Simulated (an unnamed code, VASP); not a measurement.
# BP: VASP beside the unnamed code

```
CELL_PARAMETERS angstrom
2.94100 0.00000 0.00000
-1.47050 2.54698 0.00000
0.00000 0.00000 28.00000
ATOMIC_POSITIONS crystal
B 0.33333 0.66667 0.51020
P 0.66667 0.33333 0.48980
```

Alike in both runs: task single point; functional LDA; k mesh 12 × 12 × 1; occupations gaussian, width 0.02 eV; no spin polarisation.

|  | VASP | unnamed code |
| --- | --- | --- |
| version | VASP 6.6.1 | unnamed code |
| potentials or method | VASP PAW LDA potentials, release 64 (B, P), cutoff 420 eV | scalar-relativistic, plane waves, PAW |
| valence electrons in the cell | 8 | 8 |

VASP gave:

| Property | Result |
| --- | --- |
| gap on the k mesh at the Fermi level (eV) | 0.75 |
| least direct gap on the mesh (eV) | 1.26 |
| rms of the force components (eV/Å) | 0.948 |

Q: Estimate the unnamed code's values.

A: gap on the k mesh at the Fermi level (eV): 0.76; least direct gap on the mesh (eV): 1.25; rms of the force components (eV/Å): 0.938.

LDA's correlation is that of Perdew and Zunger in VASP and of Perdew and Wang (1992) in the unnamed code. Atom by atom the forces differ by 0.010 eV/Å (rms over components). The unnamed code's warnings: xc potential rough in thin density.

Cost of the runs:

|  | VASP | unnamed code |
| --- | --- | --- |
| wall time | not given | 6.3 s |
| run on | 1 core | 1 thread |
| processor | Intel Xeon 8259CL | Intel Xeon Platinum 8375C (Ice Lake) |
| launch command | `mpirun -np 1 vasp_std > vasp.out` | `dft run input.yaml --threads 1 --pin off --max-ram 3072MiB --backend cpu --events-out ev --progress --plain --runs-dir out` |

Each time is that of a single run on a shared host, so it is rough. A time includes anything else that the run computed. The unnamed code was a development build. These times show the scale of the cost.
